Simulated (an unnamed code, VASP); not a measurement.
# SnO2 in VASP and in the unnamed code

File INCAR:

```
PREC     = Accurate       # precision mode
ENCUT    = 520            # plane-wave cutoff, eV
EDIFF    = 1E-6           # SCF threshold, eV
ISMEAR   = -1             # smearing method
SIGMA    = 0.05           # smearing width, eV
LREAL    = F              # projectors in reciprocal space
LASPH    = T              # aspherical terms in the spheres
NELM     = 80             # most SCF steps
ALGO     = Normal         # electronic algorithm
ISIF     = 2              # what is computed and relaxed
LWAVE    = F              # write WAVECAR
LCHARG   = F              # write CHGCAR
GGA      = PE             # functional
IBRION   = 2              # ionic algorithm
NSW      = 60             # ionic steps
EDIFFG   = -0.01          # ionic threshold
```

KPOINTS

```
regular mesh
0
Gamma
  7 7 7
```

The input POSCAR:

```
SnO2
1.0
   -2.0000686112      2.0000686112      5.1236788559
    2.0000686112     -2.0000686112      5.1236788559
    2.0000686112      2.0000686112     -5.1236788559
Sn O
2 4
Direct
    0.0000000000      0.0000000000      0.0000000000
    0.7500000000      0.2500000000      0.5000000000
    0.5465225900      0.0465225900      0.5000000000
    0.2034774100      0.2034774100      0.0000000000
    0.9534774100      0.4534774100      0.5000000000
    0.7965225900      0.7965225900      0.0000000000
```

Contents of input.yaml:

```yaml
crystal:
  lattice:
    - [-2.0000686112, 2.0000686112, 5.1236788559]
    - [2.0000686112, -2.0000686112, 5.1236788559]
    - [2.0000686112, 2.0000686112, -5.1236788559]
  atoms:
    - { symbol: Sn, position: [0.0, 0.0, 0.0] }
    - { symbol: Sn, position: [0.75, 0.25, 0.5] }
    - { symbol: O, position: [0.54652259, 0.04652259, 0.5] }
    - { symbol: O, position: [0.20347741, 0.20347741, 0.0] }
    - { symbol: O, position: [0.95347741, 0.45347741, 0.5] }
    - { symbol: O, position: [0.79652259, 0.79652259, 0.0] }
hamiltonian:
  xc: pbe
  pseudopotentials: { kind: paw }
kpoints:
  mp_grid: { grid: [7, 7, 7] }
scf:
  occupations: { method: fermi_dirac, width: 0.05 }
output:
  forces: true
  stress: true
  eigenvalues: true
relax:
  f_tol: 0.01
  max_steps: 40
```

Alike in both runs: task relaxation of the atoms; functional PBE; k mesh 7 × 7 × 7; occupations fermi-dirac, width 0.05 eV; no spin polarisation.

|  | VASP | unnamed code |
| --- | --- | --- |
| version | VASP 6.6.1 | unnamed code |
| potentials or method | VASP PAW PBE potentials, release 64 (Sn_d, O) | unnamed-code PAW |
| plane-wave cutoff (eV) | 520 | 420 |
| valence electrons in the cell | 52 | 52 |

|  | VASP | unnamed code | unnamed code less VASP |
| --- | --- | --- | --- |
| gap on the k mesh at the Fermi level, each at its own relaxed structure (eV) | 1.62 | 1.63 | +0.019 |

Noted on the unnamed code's run: odd divisions of the mesh miss points on the zone boundary, where band edges often lie, so the gap on the mesh can be too wide.

Time and hardware:

|  | VASP | unnamed code |
| --- | --- | --- |
| wall time | not given | 6.7 s |
| run on | 1 core | 2 threads |
| processor | Intel Xeon Platinum 8259CL (Skylake/Cascade Lake) | Arm Neoverse V2 |
| launch command | `mpirun -np 1 vasp_std > vasp.out` | `dft run input.yaml --threads 2 --pin off --max-ram 5632MiB --backend cpu --events-out ev --progress --plain --runs-dir out` |

Each run was timed once on a shared host, so it is rough. The unnamed code's time covers its whole relaxation, of 3 steps. The unnamed code was a development build.
